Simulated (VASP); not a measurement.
# Co2Si (Pnma) in VASP: further runs

Co2Si is run at these levels: PBE; tasks: single point, relaxation of cell and atoms.

Program: VASP 6.6.1. These are calculated values, not measurements. Logs are shortened: lines on timing, memory, paths and dates and some standing lists are left out, and cuts for length are marked.

## Step 1: The cell of the first run

It takes space group Pnma (No. 62, orthorhombic). The conventional cell has a = 4.872 Å, b = 3.702 Å, c = 7.056 Å, α = 90.00°, β = 90.00°, γ = 90.00°. Co (site symmetry m) has 5 Si at 2.29 to 2.59 Å and 8 Co at 2.54 to 2.67 Å within 3.0 Å. Within 3.2 Å of Co (site symmetry m) lie 6 Si at 2.33 to 3.20 Å and 8 Co at 2.48 to 2.67 Å. Within 3.2 Å of Si (site symmetry m) lie 11 Co at 2.29 to 3.20 Å and 4 Si at 3.08 to 3.17 Å.

## Step 2: Single point, PBE

Contents of INCAR:

```
PREC = Accurate
ENCUT = 520
EDIFF = 1E-6
ISMEAR = 0
SIGMA = 0.1
LREAL = F
LASPH = T
NELM = 80
ALGO = Fast
ISIF = 2
LWAVE = F
LCHARG = F
GGA = PE
NBANDS = 56
```

Contents of KPOINTS:

```
Automatic mesh
0
Gamma
  6 8 6
```

Contents of POSCAR:

```
Co2Si
1.0
    4.8724903553      0.0000000000      0.0000000000
    0.0000000000      3.7019104512      0.0000000000
    0.0000000000      0.0000000000      7.0562926172
Co Si
8 4
Direct
    0.8276939021      0.7500000000      0.4351168922
    0.6723060979      0.2500000000      0.9351168922
    0.4615215139      0.7500000000      0.7171299440
    0.0384784861      0.2500000000      0.2171299440
    0.3276939021      0.7500000000      0.0648831078
    0.1723060979      0.2500000000      0.5648831078
    0.9615215139      0.7500000000      0.7828700560
    0.5384784861      0.2500000000      0.2828700560
    0.7012996922      0.2500000000      0.6058853166
    0.7987003078      0.7500000000      0.1058853166
    0.2012996922      0.2500000000      0.8941146834
    0.2987003078      0.7500000000      0.3941146834
```

Potentials or basis: VASP PAW PBE potentials, release 64 (Co, Si).

Command:

```bash
cat potpaw_PBE.64/Co/POTCAR potpaw_PBE.64/Si/POTCAR > POTCAR
mpirun -np 1 vasp_std > vasp.out
```

OUTCAR:

```text
PREC = Accurate
   ENCUT = 520
   EDIFF = 1E-6
   ISMEAR = 0
   LREAL = F
   LASPH = T
   NELM = 80
   ISIF = 2
   GGA = PE

 ion  position               nearest neighbor table
   1  0.828  0.750  0.435-   9 2.29   9 2.29  12 2.31  10 2.33   7 2.54   8 2.56   8 2.56  12 2.59
                             4 2.62   4 2.62   6 2.66   6 2.66   3 2.67
   2  0.672  0.250  0.935-  10 2.29  10 2.29  11 2.31   9 2.33   8 2.54   7 2.56   7 2.56  11 2.59
                             3 2.62   3 2.62   5 2.66   5 2.66   4 2.67
   3  0.462  0.750  0.717-   9 2.33   9 2.33  12 2.41   7 2.48   7 2.48   5 2.54   6 2.56   6 2.56
                            11 2.57  11 2.57   2 2.62   2 2.62   1 2.67
   4  0.038  0.250  0.217-  10 2.33  10 2.33  11 2.41   8 2.48   8 2.48   6 2.54   5 2.56   5 2.56
                            12 2.57  12 2.57   1 2.62   1 2.62   2 2.67
   5  0.328  0.750  0.065-  11 2.29  11 2.29  10 2.31  12 2.33   3 2.54   4 2.56   4 2.56  10 2.59
                             8 2.62   8 2.62   2 2.66   2 2.66   7 2.67
   6  0.172  0.250  0.565-  12 2.29  12 2.29   9 2.31  11 2.33   4 2.54   3 2.56   3 2.56   9 2.59
                             7 2.62   7 2.62   1 2.66   1 2.66   8 2.67
   7  0.962  0.750  0.783-  11 2.33  11 2.33  10 2.41   3 2.48   3 2.48   1 2.54   2 2.56   2 2.56
                             9 2.57   9 2.57   6 2.62   6 2.62   5 2.67
   8  0.538  0.250  0.283-  12 2.33  12 2.33   9 2.41   4 2.48   4 2.48   2 2.54   1 2.56   1 2.56
                            10 2.57  10 2.57   5 2.62   5 2.62   6 2.67
   9  0.701  0.250  0.606-   1 2.29   1 2.29   6 2.31   3 2.33   3 2.33   2 2.33   8 2.41   7 2.57
                             7 2.57   6 2.59  12 3.08  12 3.08
  10  0.799  0.750  0.106-   2 2.29   2 2.29   5 2.31   4 2.33   4 2.33   1 2.33   7 2.41   8 2.57
                             8 2.57   5 2.59  11 3.08  11 3.08
  11  0.201  0.250  0.894-   5 2.29   5 2.29   2 2.31   7 2.33   7 2.33   6 2.33   4 2.41   3 2.57
                             3 2.57   2 2.59  10 3.08  10 3.08
  12  0.299  0.750  0.394-   6 2.29   6 2.29   1 2.31   8 2.33   8 2.33   5 2.33   3 2.41   4 2.57
                             4 2.57   1 2.59   9 3.08   9 3.08

  LATTYP: Found a simple orthorhombic cell.
 ALAT       =     3.7019104512
 B/A-ratio  =     1.3162096759
 C/A-ratio  =     1.9061219093

  Lattice vectors:

 A1 = (   0.0000000000,  -3.7019104512,   0.0000000000)
 A2 = (   4.8724903553,   0.0000000000,   0.0000000000)
 A3 = (   0.0000000000,   0.0000000000,   7.0562926172)

Analysis of symmetry for initial positions (statically):
=====================================================================
 Subroutine PRICEL returns:
 Original cell was already a primitive cell.

 Routine SETGRP: Setting up the symmetry group for a
 simple orthorhombic supercell.

 Subroutine GETGRP returns: Found  8 space group operations
 (whereof  2 operations were pure point group operations)
 out of a pool of  8 trial point group operations.

The static configuration has the point symmetry S_2 .
 The point group associated with its full space group is D_2h.

Analysis of symmetry for dynamics (positions and initial velocities):
=====================================================================
 Subroutine PRICEL returns:
 Original cell was already a primitive cell.

 Routine SETGRP: Setting up the symmetry group for a
 simple orthorhombic supercell.

 Subroutine GETGRP returns: Found  8 space group operations
 (whereof  2 operations were pure point group operations)
 out of a pool of  8 trial point group operations.

The dynamic configuration has the point symmetry S_2 .
 The point group associated with its full space group is D_2h.

 Subroutine INISYM returns: Found  8 space group operations
 (whereof  2 operations are pure point group operations),
 and found     1 'primitive' translations

----------------------------------------------------------------------------------------

                                     Primitive cell

  volume of cell :     127.2780

  direct lattice vectors                    reciprocal lattice vectors
     4.872490355  0.000000000  0.000000000     0.205233859  0.000000000  0.000000000
     0.000000000  3.701910451  0.000000000     0.000000000  0.270130791  0.000000000
     0.000000000  0.000000000  7.056292617     0.000000000  0.000000000  0.141717479

  length of vectors
     4.872490355  3.701910451  7.056292617     0.205233859  0.270130791  0.141717479

  position of ions in fractional coordinates (direct lattice)
[... 42 lines left out ...]

  Length of vectors
     0.034205643  0.033766349  0.023619580

  Shift w.r.t. Gamma in fractional coordinates (k-lattice)
     0.000000000  0.000000000  0.000000000

 Subroutine IBZKPT returns following result:
 ===========================================

 Found     80 irreducible k-points:

 Following reciprocal coordinates:
            Coordinates               Weight
  0.000000  0.000000  0.000000      1.000000
  0.166667  0.000000  0.000000      2.000000
  0.333333  0.000000  0.000000      2.000000
  0.500000  0.000000  0.000000      1.000000
  0.000000  0.125000  0.000000      2.000000
  0.166667  0.125000  0.000000      4.000000
[... 16 lines left out ...]
  0.333333  0.000000  0.166667      4.000000
  0.500000  0.000000  0.166667      2.000000
 [... further k-points ...]
   k-points           NKPTS =     80   k-points in BZ     NKDIM =     80   number of bands    NBANDS=     56
   number of dos      NEDOS =    301   number of ions     NIONS =     12
   total plane-waves  NPLWV =  54432
   dimension x,y,z NGX =    36 NGY =   28 NGZ =   54
   dimension x,y,z NGXF=    72 NGYF=   56 NGZF=  108
   ions per type =               8   4
   NGX,Y,Z   is equivalent  to a cutoff of  12.28, 12.57, 12.72 a.u.
   NGXF,Y,Z  is equivalent  to a cutoff of  24.57, 25.15, 25.44 a.u.
 SYSTEM =  unknown system
   PREC   = accura    normal or accurate (medium, high low for compatibility)
   ISTART =      0    job   : 0-new  1-cont  2-samecut
   ICHARG =      2    charge: 1-file 2-atom 10-const
   ISPIN  =      1    spin polarized calculation?
   LNONCOLLINEAR =      F non collinear calculations
   LSORBIT =      F    spin-orbit coupling
   LASPH  =      T    aspherical Exc in radial PAW
   ENCUT  =  520.0 eV  38.22 Ry    6.18 a.u.   9.06  6.88 13.12*2*pi/ulx,y,z
   NELM   =     80;   NELMIN=  2; NELMDL= -5     # of ELM steps
   EDIFF  = 0.1E-05   stopping-criterion for ELM
   LREAL  =      F    real-space projection
   EDIFFG = 0.1E-04   stopping-criterion for IOM
   NSW    =      0    number of steps for IOM
   IBRION =     -1    ionic relax: 0-MD 1-quasi-New 2-CG
   NFREE  =      0    steps in history (QN), initial steepest desc. (CG)
   ISIF   =      2    stress and relaxation
   ISYM   =      2    0-nonsym 1-usesym 2-fastsym
   POTIM  = 0.5000    time-step for ionic-motion
   TEBEG  =    0.0;   TEEND  =   0.0 temperature during run
   PSTRESS=    0.0 pullay stress
   NELECT =      88.0000    total number of electrons
   NUPDOWN=      -1.0000    fix difference up-down
   EMIN   =  10.00;   EMAX   =-10.00  energy-range for DOS
   EFERMI =   0.00;   METHOD = LEGACY
   ISMEAR =     0;   SIGMA  =   0.10  broadening in eV -4-tet -1-fermi 0-gaus
   EFERMI_NEDOS =   21; number of points for ismear=-14 and -15
   IALGO  =     68    algorithm
   IMIX   =      4    mixing-type and parameters
     AMIX     =   0.40;   BMIX     =  1.00
     AMIX_MAG =   1.60;   BMIX_MAG =  1.00
  volume/ion in A,a.u.               =      10.61        71.58
  Fermi-wavevector in a.u.,A,eV,Ry     =   1.447609  2.735584 28.511979  2.095571
  Thomas-Fermi vector in A             =   2.565544
   LORBIT       =      0    0 simple, 1 ext, 2 COOP (PROOUT), +10 PAW based schemes
   GGA     = PE    functional components
   LHFCALC =     F    Hartree Fock is set to
   AEXX    =    0.0000 exact exchange contribution
   IVDW    =     0    specifies the selected vdW correction
   LEPSILON=     F    determine dielectric tensor
   LRPA    =     F    only Hartree local field effects (RPA)
 non-spin polarized calculation
 RMM-DIIS sequential band-by-band and
 Gauss-broadening in eV      SIGMA  =   0.10
  energy-cutoff  :      520.00
  volume of cell :      127.28
 maximum number of plane-waves:      3476
   NGX = 19   NGY = 13   NGZ = 27

 number of electron      87.9999952 magnetization

 Free energy of the ion-electron system (eV)
  ---------------------------------------------------
  ext. energy  EPLUGINS =         0.00000000
  ---------------------------------------------------
  free energy    TOTEN  =       -83.43206531 eV

  energy without entropy =      -83.36111195  energy(sigma->0) =      -83.39658863

 E-fermi :  11.6254     XC(G=0): -13.1761

 val. band max:       11.6231661467   @ k =   0.1667   0.5000   0.1667
 cond. band min:      11.6259051073   @ k =   0.0000   0.3750   0.1667
 fundamental gap:      0.0027389605
 Fermi energy:        11.6253942062

 k-point     1 :       0.0000    0.0000    0.0000
  band No.  band energies     occupation
      1      -0.7307      2.00000
      2       1.6947      2.00000
      3       2.0397      2.00000
      4       3.9486      2.00000
      5       5.5188      2.00000
      6       5.7619      2.00000
[... 1405 lines left out ...]
     55      16.1302      0.00000
     56      16.4555      0.00000

 [... further k-points ...]

------------------------ aborting loop because EDIFF is reached ----------------------------------------

  FORCE on cell =-STRESS in cart. coord.  units (eV):
  Direction    XX          YY          ZZ          XY          YZ          ZX
  --------------------------------------------------------------------------------------
  -------------------------------------------------------------------------------------
  Total       -0.1053254      0.0023351     -0.1546383     -0.0000000      0.0000000      0.0000000
  in kB       -1.3258371      0.0293942     -1.9465884     -0.0000000      0.0000000      0.0000000
  external PRESSURE =      -1.0810104 kB  Pullay stress =       0.0000000 kB

 VOLUME and BASIS-vectors are now :
 -----------------------------------------------------------------------------
  energy-cutoff  :      520.00
  volume of cell :      127.28
      direct lattice vectors                 reciprocal lattice vectors
     4.872490355  0.000000000  0.000000000     0.205233859  0.000000000  0.000000000
     0.000000000  3.701910451  0.000000000     0.000000000  0.270130791  0.000000000
     0.000000000  0.000000000  7.056292617     0.000000000  0.000000000  0.141717479

 POSITION                                       TOTAL-FORCE (eV/Angst)
 -----------------------------------------------------------------------------------
      4.03293      2.77643      3.07031         0.000463     -0.000000     -0.003968
      3.27580      0.92548      6.59846        -0.000463     -0.000000     -0.003968
      2.24876      2.77643      5.06028        -0.006786     -0.000000      0.028046
      0.18749      0.92548      1.53213         0.006786     -0.000000      0.028046
      1.59669      2.77643      0.45783         0.000463      0.000000      0.003968
      0.83956      0.92548      3.98598        -0.000463      0.000000      0.003968
      4.68500      2.77643      5.52416        -0.006786      0.000000     -0.028046
      2.62373      0.92548      1.99601         0.006786      0.000000     -0.028046
      3.41708      0.92548      4.27530         0.010702     -0.000000      0.009918
      3.89166      2.77643      0.74716        -0.010702     -0.000000      0.009918
      0.98083      0.92548      6.30913         0.010702      0.000000     -0.009918
      1.45541      2.77643      2.78099        -0.010702      0.000000     -0.009918
 -----------------------------------------------------------------------------------
    total drift:                               -0.000000      0.000000     -0.000000

  FREE ENERGIE OF THE ION-ELECTRON SYSTEM (eV)
  ---------------------------------------------------
  free  energy   TOTEN  =       -83.4320653103 eV

  energy  without entropy=      -83.3611119493  energy(sigma->0) =      -83.39658863
```

Run time: 7 min. Hardware: 1 thread of Intel Xeon 6975P-C (Granite Rapids), shared host; peak memory 0.5 GiB.

Results:

| Property | Result |
| --- | --- |
| Free energy | -83.4321 eV |
| Pressure | -0.1 GPa |
| Largest force | 0.029 eV/Å |
| Band gap on the k mesh | zero (bands 44 and 45 overlap by 0.14 eV) |

Forces in eV/Å, atoms in the order of the input:
```
Co   0.000  0.000 -0.004
Co   0.000  0.000 -0.004
Co  -0.007  0.000  0.028
Co   0.007  0.000  0.028
Co   0.000  0.000  0.004
Co   0.000  0.000  0.004
Co  -0.007  0.000 -0.028
Co   0.007  0.000 -0.028
Si   0.011  0.000  0.010
Si  -0.011  0.000  0.010
Si   0.011  0.000 -0.010
Si  -0.011  0.000 -0.010
```

Caveat: the run has no spin polarisation.

## Step 3: Relaxation of cell and atoms, PBE, collinear spin, ferromagnetic start

This run uses another cell than the first one, of 11.24 Å³/atom.

Contents of INCAR:

```
SYSTEM = Co2Si
  ALGO = Normal
  EDIFF = 1E-6
  EDIFFG = -0.08
  ENCUT = 600
  GGA = PE
  IBRION = 2
  ISIF = 3
  ISMEAR = 0
  ISPIN = 2
  LASPH = .TRUE.
  LCHARG = .FALSE.
  LMAXMIX = 4
  LORBIT = 11
  LREAL = .FALSE.
  LWAVE = .FALSE.
  MAGMOM = 3 3 3 3 3 3 3 3 0 0 0 0
  NELM = 150
  NSW = 36
  PREC = Accurate
  SIGMA = 0.2
```

Contents of KPOINTS:

```
k-points
0
G
  3 4 3
  0 0 0
```

Contents of POSCAR:

```
Co2Si
1.0
    4.9700000000      0.0000000000      0.0000000000
    0.0000000000      3.7800000000      0.0000000000
    0.0000000000      0.0000000000      7.1800000000
Co Si
8 4
Direct
    0.8260000000      0.7500000000      0.4380000000
    0.6740000000      0.2500000000      0.9380000000
    0.4620000000      0.7500000000      0.7180000000
    0.0380000000      0.2500000000      0.2180000000
    0.3260000000      0.7500000000      0.0620000000
    0.1740000000      0.2500000000      0.5620000000
    0.9620000000      0.7500000000      0.7820000000
    0.5380000000      0.2500000000      0.2820000000
    0.7020000000      0.2500000000      0.6110000000
    0.7980000000      0.7500000000      0.1110000000
    0.2020000000      0.2500000000      0.8890000000
    0.2980000000      0.7500000000      0.3890000000
```

Potentials or basis: VASP PAW PBE potentials, release 64 (Co, Si).

Command:

```bash
cat potpaw_PBE.64/Co/POTCAR potpaw_PBE.64/Si/POTCAR > POTCAR
mpirun -np 1 vasp_std > vasp.out
```

OUTCAR:

```text
SYSTEM = Co2Si
   EDIFF = 1E-6
   EDIFFG = -0.08
   ENCUT = 600
   GGA = PE
   IBRION = 2
   ISIF = 3
   ISMEAR = 0
   ISPIN = 2
   LASPH = .TRUE.
   LORBIT = 11
   LREAL = .FALSE.
   NELM = 150
   NSW = 36
   PREC = Accurate

 ion  position               nearest neighbor table
   1  0.826  0.750  0.438-   9 2.34   9 2.34  10 2.35  12 2.37   7 2.56   8 2.62   8 2.62  12 2.65
                             4 2.68   4 2.68   3 2.70   6 2.71   6 2.71
[... 2004 lines left out ...]
  -------------------------------------------------------------------------------------
  Total        0.1611661      0.1309465     -0.2287282      0.0000000      0.0000000      0.0000000
  in kB        2.0293166      1.6488079     -2.8800221      0.0000000      0.0000000      0.0000000
  external PRESSURE =       0.2660342 kB  Pullay stress =       0.0000000 kB
[... 27 lines left out ...]
  FREE ENERGIE OF THE ION-ELECTRON SYSTEM (eV)
  ---------------------------------------------------
  free  energy   TOTEN  =       -83.5441053512 eV

  energy  without entropy=      -83.2989450051  energy(sigma->0) =      -83.42152518

 reached required accuracy - stopping structural energy minimisation

 total charge

# of ion       s       p       d       tot
------------------------------------------
    1        0.458   0.592   7.501   8.550
    2        0.458   0.592   7.501   8.550
    3        0.440   0.563   7.452   8.455
    4        0.440   0.563   7.452   8.455
    5        0.458   0.592   7.501   8.550
    6        0.458   0.592   7.501   8.550
    7        0.440   0.563   7.452   8.455
    8        0.440   0.563   7.452   8.455
    9        0.731   0.910   0.000   1.641
   10        0.731   0.910   0.000   1.641
   11        0.731   0.910   0.000   1.641
   12        0.731   0.910   0.000   1.641
--------------------------------------------------
tot          6.514   8.259  59.813  74.586

 magnetization (x)

# of ion       s       p       d       tot
------------------------------------------
    1       -0.000  -0.000   0.002   0.002
    2       -0.000  -0.000   0.002   0.002
    3       -0.000  -0.000   0.003   0.003
    4       -0.000  -0.000   0.003   0.003
    5       -0.000  -0.000   0.002   0.002
    6       -0.000  -0.000   0.002   0.002
    7       -0.000  -0.000   0.003   0.003
    8       -0.000  -0.000   0.003   0.003
    9       -0.000  -0.000   0.000  -0.000
   10       -0.000  -0.000   0.000  -0.000
   11       -0.000  -0.000   0.000  -0.000
   12       -0.000  -0.000   0.000  -0.000
--------------------------------------------------
tot         -0.000  -0.001   0.018   0.017
```

Wall time 47 min (1 thread of Oxide Virtual Turin-like, shared host); peak memory 0.39 GiB.

Results:

```
Free energy                                           : -83.5441 eV
Relaxed volume                                        : 10.60 Å³/atom
Relaxed cell                                          : a = 4.870 Å, b = 3.701 Å, c = 7.061 Å, α = 90.00°, β = 90.00°, γ = 90.00°
Space group after relaxing (to 0.1 Å)                 : Pnma (No. 62)
Energy gained by relaxing                             : 22.9 meV/atom
Ionic steps                                           : 8
Pressure after relaxing                               : 0.0 GPa
Largest force after relaxing                          : 0.045 eV/Å
Band gap on the k mesh                                : zero (filled and empty bands overlap)
Net moment                                            : 0.01 μB per cell
Valence electrons inside the program's atomic spheres : Co 8.55, 8.46 (each value once); Si 1.64
```

Forces in eV/Å, atoms in the order of the input:
```
Co   0.014  0.000 -0.033
Co  -0.014  0.000 -0.033
Co   0.019  0.000  0.030
Co  -0.019  0.000  0.030
Co   0.014  0.000  0.033
Co  -0.014  0.000  0.033
Co   0.019  0.000 -0.030
Co  -0.019  0.000 -0.030
Si  -0.019  0.000 -0.041
Si   0.019  0.000 -0.041
Si  -0.019  0.000  0.041
Si   0.019  0.000  0.041
```

Step by step:
```tsv
step	energy change (eV)	largest force (eV/Å)	pressure (GPa)	volume (Å³)
1	0.0000	0.2568	-10.81	134.89
2	0.0285	0.2009	14.58	120.61
3	-0.2614	0.1863	-0.54	127.58
4	-0.2619	0.1836	0.15	127.27
5	-0.2618	0.1851	0.00	127.42
6	-0.2697	0.0988	-0.02	127.37
7	-0.2719	0.0907	-0.05	127.33
8	-0.2749	0.0455	0.03	127.24
```

Final structure:
```
Co Si
1.0
     4.86955    0.00000    0.00000
     0.00000    3.70066    0.00000
     0.00000    0.00000    7.06101
Co Si
8 4
Direct
  0.82593 0.75000 0.43616
  0.67407 0.25000 0.93616
  0.46152 0.75000 0.71717
  0.03848 0.25000 0.21717
  0.32593 0.75000 0.06384
  0.17407 0.25000 0.56384
  0.96152 0.75000 0.78283
  0.53848 0.25000 0.28283
  0.70330 0.25000 0.60770
  0.79670 0.75000 0.10770
  0.20330 0.25000 0.89230
  0.29670 0.75000 0.39230
```

Caveat: the k points lie up to 0.43 Å⁻¹ apart in the final cell; the relaxation stopped at a loose force limit of 0.08 eV/Å, so its end isn't a converged minimum.
